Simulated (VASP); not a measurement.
# PbS (Fm-3m) in VASP: further runs

The runs below take PbS through single point, with r2SCAN.

All numbers are computed with VASP 6.6.1; they aren't measurements. Logs are shortened: lines on timing, memory, paths and dates and some standing lists are left out, and cuts for length are marked.

**1. The cell of the first run**

The structure is cubic, space group Fm-3m (No. 225). Conventional cell: a = 6.086 Å, b = 6.086 Å, c = 6.086 Å, α = 90.00°, β = 90.00°, γ = 90.00°. Pb (site symmetry m-3m) has 6 S at 3.04 Å within 4.0 Å. S (site symmetry m-3m) has 6 Pb at 3.04 Å within 4.0 Å.

**2. Single point, r2SCAN**

File POSCAR:

```
PbS
1.0
    0.0000000000      3.0428166983      3.0428166983
    3.0428166983      0.0000000000      3.0428166983
    3.0428166983      3.0428166983      0.0000000000
Pb S
1 1
Direct
    0.0000000000      0.0000000000      0.0000000000
    0.5000000000      0.5000000000      0.5000000000
```

File INCAR.step1:

```
SYSTEM = PbS
  PREC = Accurate
  ENCUT = 550
  ISMEAR = 0
  SIGMA = 0.01
  LREAL = .False.
  LASPH = .True.
  NELM = 120
  NBANDS = 17
  GGA = PE
  ALGO = Normal
  EDIFF = 1E-5
  LWAVE = .True.
  LCHARG = .False.
  GGA_COMPAT = .False.
```

File INCAR.step2:

```
SYSTEM = PbS
  PREC = Accurate
  ENCUT = 550
  EDIFF = 1E-6
  ISMEAR = 0
  SIGMA = 0.01
  LREAL = .False.
  LASPH = .True.
  NELM = 120
  ALGO = Normal
  ISIF = 2
  LWAVE = .False.
  LCHARG = .False.
  METAGGA = R2SCAN
  LMIXTAU = .True.
  NBANDS = 17
  ISTART = 1
  GGA_COMPAT = .False.
```

File KPOINTS:

```
Automatic mesh
0
Gamma
  6 6 6
  0 0 0
```

Potentials or basis: VASP PAW PBE potentials, release 64 (Pb_d, S).

Launch:

```
$ cat potpaw_PBE.64/Pb_d/POTCAR potpaw_PBE.64/S/POTCAR > POTCAR
$ cp INCAR.step1 INCAR
$ mpirun -np 1 vasp_std > vasp.out
$ cp INCAR.step2 INCAR
$ mpirun -np 1 vasp_std > vasp.out
```

OUTCAR:

```text
SYSTEM = PbS
   PREC = Accurate
   ENCUT = 550
   EDIFF = 1E-6
   ISMEAR = 0
   LREAL = .False.
   LASPH = .True.
   NELM = 120
   ISIF = 2
   METAGGA = R2SCAN
   ISTART = 1

 ion  position               nearest neighbor table
   1  0.000  0.000  0.000-   2 3.04   2 3.04   2 3.04   2 3.04   2 3.04   2 3.04
   2  0.500  0.500  0.500-   1 3.04   1 3.04   1 3.04   1 3.04   1 3.04   1 3.04

  LATTYP: Found a face centered cubic cell.
 ALAT       =     6.0856333966

  Lattice vectors:

 A1 = (   0.0000000000,   3.0428166983,   3.0428166983)
 A2 = (   3.0428166983,   0.0000000000,   3.0428166983)
 A3 = (   3.0428166983,   3.0428166983,   0.0000000000)

Analysis of symmetry for initial positions (statically):
=====================================================================
 Subroutine PRICEL returns:
 Original cell was already a primitive cell.

 Routine SETGRP: Setting up the symmetry group for a
 face centered cubic supercell.

 Subroutine GETGRP returns: Found 48 space group operations
 (whereof 48 operations were pure point group operations)
 out of a pool of 48 trial point group operations.

The static configuration has the point symmetry O_h .

Analysis of symmetry for dynamics (positions and initial velocities):
=====================================================================
 Subroutine PRICEL returns:
 Original cell was already a primitive cell.

 Routine SETGRP: Setting up the symmetry group for a
 face centered cubic supercell.

 Subroutine GETGRP returns: Found 48 space group operations
 (whereof 48 operations were pure point group operations)
 out of a pool of 48 trial point group operations.

The dynamic configuration has the point symmetry O_h .

 Subroutine INISYM returns: Found 48 space group operations
 (whereof 48 operations are pure point group operations),
 and found     1 'primitive' translations

----------------------------------------------------------------------------------------

                                     Primitive cell

  volume of cell :      56.3453

  direct lattice vectors                    reciprocal lattice vectors
     0.000000000  3.042816698  3.042816698    -0.164321433  0.164321433  0.164321433
     3.042816698  0.000000000  3.042816698     0.164321433 -0.164321433  0.164321433
     3.042816698  3.042816698  0.000000000     0.164321433  0.164321433 -0.164321433

  length of vectors
     4.303192643  4.303192643  4.303192643     0.284613071  0.284613071  0.284613071

  position of ions in fractional coordinates (direct lattice)
     0.000000000  0.000000000  0.000000000
     0.500000000  0.500000000  0.500000000

  ion indices of the primitive-cell ions
   primitive index   ion index
                 1           1
                 2           2

----------------------------------------------------------------------------------------

 KPOINTS: Automatic mesh

Automatic generation of k-mesh.
 Grid dimensions read from file:
 generate k-points for:    6    6    6

 Generating k-lattice:

  Cartesian coordinates                     Fractional coordinates (reciprocal lattice)
    -0.027386905  0.027386905  0.027386905     0.166666667  0.000000000  0.000000000
     0.027386905 -0.027386905  0.027386905     0.000000000  0.166666667  0.000000000
     0.027386905  0.027386905 -0.027386905     0.000000000  0.000000000  0.166666667

  Length of vectors
     0.047435512  0.047435512  0.047435512

  Shift w.r.t. Gamma in fractional coordinates (k-lattice)
     0.000000000  0.000000000  0.000000000

 Subroutine IBZKPT returns following result:
 ===========================================

 Found     16 irreducible k-points:

 Following reciprocal coordinates:
            Coordinates               Weight
  0.000000  0.000000  0.000000      1.000000
  0.166667  0.000000  0.000000      8.000000
  0.333333  0.000000  0.000000      8.000000
  0.500000  0.000000  0.000000      4.000000
  0.166667  0.166667  0.000000      6.000000
  0.333333  0.166667  0.000000     24.000000
[... 8 lines left out ...]
 -0.333333  0.333333  0.166667     24.000000
 -0.333333  0.500000  0.166667     12.000000
   k-points           NKPTS =     16   k-points in BZ     NKDIM =     16   number of bands    NBANDS=     17
   number of dos      NEDOS =    301   number of ions     NIONS =      2
   total plane-waves  NPLWV =  46656
   dimension x,y,z NGX =    36 NGY =   36 NGZ =   36
   dimension x,y,z NGXF=    72 NGYF=   72 NGZF=   72
   ions per type =               1   1
   NGX,Y,Z   is equivalent  to a cutoff of  13.91, 13.91, 13.91 a.u.
   NGXF,Y,Z  is equivalent  to a cutoff of  27.82, 27.82, 27.82 a.u.
 SYSTEM =  PbS
   PREC   = accura    normal or accurate (medium, high low for compatibility)
   ISTART =      1    job   : 0-new  1-cont  2-samecut
   ICHARG =      0    charge: 1-file 2-atom 10-const
   ISPIN  =      1    spin polarized calculation?
   LNONCOLLINEAR =      F non collinear calculations
   LSORBIT =      F    spin-orbit coupling
   LASPH  =      T    aspherical Exc in radial PAW
   ENCUT  =  550.0 eV  40.42 Ry    6.36 a.u.   8.23  8.23  8.23*2*pi/ulx,y,z
   NELM   =    120;   NELMIN=  2; NELMDL=  0     # of ELM steps
   EDIFF  = 0.1E-05   stopping-criterion for ELM
   LREAL  =      F    real-space projection
   EDIFFG = 0.1E-04   stopping-criterion for IOM
   NSW    =      0    number of steps for IOM
   IBRION =     -1    ionic relax: 0-MD 1-quasi-New 2-CG
   NFREE  =      0    steps in history (QN), initial steepest desc. (CG)
   ISIF   =      2    stress and relaxation
   ISYM   =      2    0-nonsym 1-usesym 2-fastsym
   POTIM  = 0.5000    time-step for ionic-motion
   TEBEG  =    0.0;   TEEND  =   0.0 temperature during run
   PSTRESS=    0.0 pullay stress
   NELECT =      20.0000    total number of electrons
   NUPDOWN=      -1.0000    fix difference up-down
   EMIN   =  10.00;   EMAX   =-10.00  energy-range for DOS
   EFERMI =   0.00;   METHOD = LEGACY
   ISMEAR =     0;   SIGMA  =   0.01  broadening in eV -4-tet -1-fermi 0-gaus
   EFERMI_NEDOS =   21; number of points for ismear=-14 and -15
   IALGO  =     38    algorithm
   IMIX   =      4    mixing-type and parameters
     AMIX     =   0.40;   BMIX     =  1.00
     AMIX_MAG =   1.60;   BMIX_MAG =  1.00
  volume/ion in A,a.u.               =      28.17       190.12
  Fermi-wavevector in a.u.,A,eV,Ry     =   1.159131  2.190439 18.280567  1.343584
  Thomas-Fermi vector in A             =   2.295726
   LORBIT       =      0    0 simple, 1 ext, 2 COOP (PROOUT), +10 PAW based schemes
   METAGGA = R2SCAN    functional components
   LHFCALC =     F    Hartree Fock is set to
   AEXX    =    0.0000 exact exchange contribution
   IVDW    =     0    specifies the selected vdW correction
   LEPSILON=     F    determine dielectric tensor
   LRPA    =     F    only Hartree local field effects (RPA)
 non-spin polarized calculation
 Gauss-broadening in eV      SIGMA  =   0.01
  energy-cutoff  :      550.00
  volume of cell :       56.35
 maximum number of plane-waves:      1676
 NGX is ok and might be reduce to    36

 number of electron      20.0000000 magnetization

 Free energy of the ion-electron system (eV)
  ---------------------------------------------------
  ext. energy  EPLUGINS =         0.00000000
  ---------------------------------------------------
  free energy    TOTEN  =       -65.58553424 eV

  energy without entropy =      -65.58553424  energy(sigma->0) =      -65.58553424

 E-fermi :   4.6878     XC(G=0):  -9.8713

 val. band max:        4.6368683099   @ k =   0.5000   0.0000   0.0000
 cond. band min:       5.5227001358   @ k =   0.5000   0.0000   0.0000
 fundamental gap:      0.8858318260
 Fermi energy:         4.6878081809

 k-point     1 :       0.0000    0.0000    0.0000
  band No.  band energies     occupation
      1     -12.6305      2.00000
      2     -12.6305      2.00000
      3     -12.6305      2.00000
      4     -12.6122      2.00000
      5     -12.6122      2.00000
      6      -8.8136      2.00000
[... 9 lines left out ...]
     16      12.0387      0.00000
     17      13.9508      0.00000

 k-point     2 :       0.1667    0.0000    0.0000
  band No.  band energies     occupation
      1     -12.6294      2.00000
      2     -12.6273      2.00000
      3     -12.6273      2.00000
      4     -12.6129      2.00000
      5     -12.6129      2.00000
      6      -8.6046      2.00000
[... 9 lines left out ...]
     16      12.6226      0.00000
     17      15.5344      0.00000

 k-point     3 :       0.3333    0.0000    0.0000
  band No.  band energies     occupation
      1     -12.6342      2.00000
      2     -12.6342      2.00000
      3     -12.6276      2.00000
      4     -12.6007      2.00000
      5     -12.6007      2.00000
      6      -8.0889      2.00000
[... 9 lines left out ...]
     16      14.0333      0.00000
     17      17.1141      0.00000

 k-point     4 :       0.5000    0.0000    0.0000
  band No.  band energies     occupation
      1     -12.6394      2.00000
      2     -12.6394      2.00000
      3     -12.6269      2.00000
      4     -12.5928      2.00000
      5     -12.5928      2.00000
      6      -7.7455      2.00000
[... 9 lines left out ...]
     16      15.4547      0.00000
     17      15.5846      0.00000
[... 183 lines left out ...]
      1     -12.6703      2.00000
      2     -12.6306      2.00000
      3     -12.6181      2.00000
      4     -12.5982      2.00000
      5     -12.5978      2.00000
      6      -7.7056      2.00000
[... 9 lines left out ...]
     16      15.8020      0.00000
     17      16.0963      0.00000

 k-point    15 :      -0.3333    0.3333    0.1667
  band No.  band energies     occupation
      1     -12.6783      2.00000
      2     -12.6233      2.00000
      3     -12.6136      2.00000
      4     -12.6120      2.00000
      5     -12.5908      2.00000
      6      -7.4691      2.00000
[... 9 lines left out ...]
     16      16.6534      0.00000
     17      16.9722      0.00000

 k-point    16 :      -0.3333    0.5000    0.1667
  band No.  band energies     occupation
      1     -12.7027      2.00000
      2     -12.6334      2.00000
      3     -12.6056      2.00000
      4     -12.6020      2.00000
      5     -12.5858      2.00000
      6      -7.3795      2.00000
[... 9 lines left out ...]
     16      16.9518      0.00000
     17      17.5502      0.00000

------------------------ aborting loop because EDIFF is reached ----------------------------------------

  FORCE on cell =-STRESS in cart. coord.  units (eV):
  Direction    XX          YY          ZZ          XY          YZ          ZX
  --------------------------------------------------------------------------------------
  -------------------------------------------------------------------------------------
  Total       -1.0079161     -1.0079161     -1.0079161     -0.0000000      0.0000000     -0.0000000
  in kB      -28.6600940    -28.6600940    -28.6600940     -0.0000000      0.0000000     -0.0000000
  external PRESSURE =     -28.6600940 kB  Pullay stress =       0.0000000 kB

 VOLUME and BASIS-vectors are now :
 -----------------------------------------------------------------------------
  energy-cutoff  :      550.00
  volume of cell :       56.35
      direct lattice vectors                 reciprocal lattice vectors
     0.000000000  3.042816698  3.042816698    -0.164321433  0.164321433  0.164321433
     3.042816698  0.000000000  3.042816698     0.164321433 -0.164321433  0.164321433
     3.042816698  3.042816698  0.000000000     0.164321433  0.164321433 -0.164321433

 POSITION                                       TOTAL-FORCE (eV/Angst)
 -----------------------------------------------------------------------------------
      0.00000      0.00000      0.00000         0.000000      0.000000      0.000000
      3.04282      3.04282      3.04282        -0.000000      0.000000     -0.000000
 -----------------------------------------------------------------------------------
    total drift:                                0.000000      0.000000      0.000000

  FREE ENERGIE OF THE ION-ELECTRON SYSTEM (eV)
  ---------------------------------------------------
  free  energy   TOTEN  =       -65.5855342361 eV

  energy  without entropy=      -65.5855342361  energy(sigma->0) =      -65.58553424
```

It used 100 s of CPU time on 1 thread of Intel Xeon 8481C, with other jobs on the host.

Results:

```
Free energy            : -65.5855 eV
Pressure               : -2.9 GPa
Band gap on the k mesh : 0.89 eV
```

Caveat: the PAW data sets were made with another functional, which shifts forces and pressure a little; spin-orbit coupling is left out, which moves the levels of the heavy elements. A k mesh can miss the band edges.

(Part 1 of 2 ends here.)
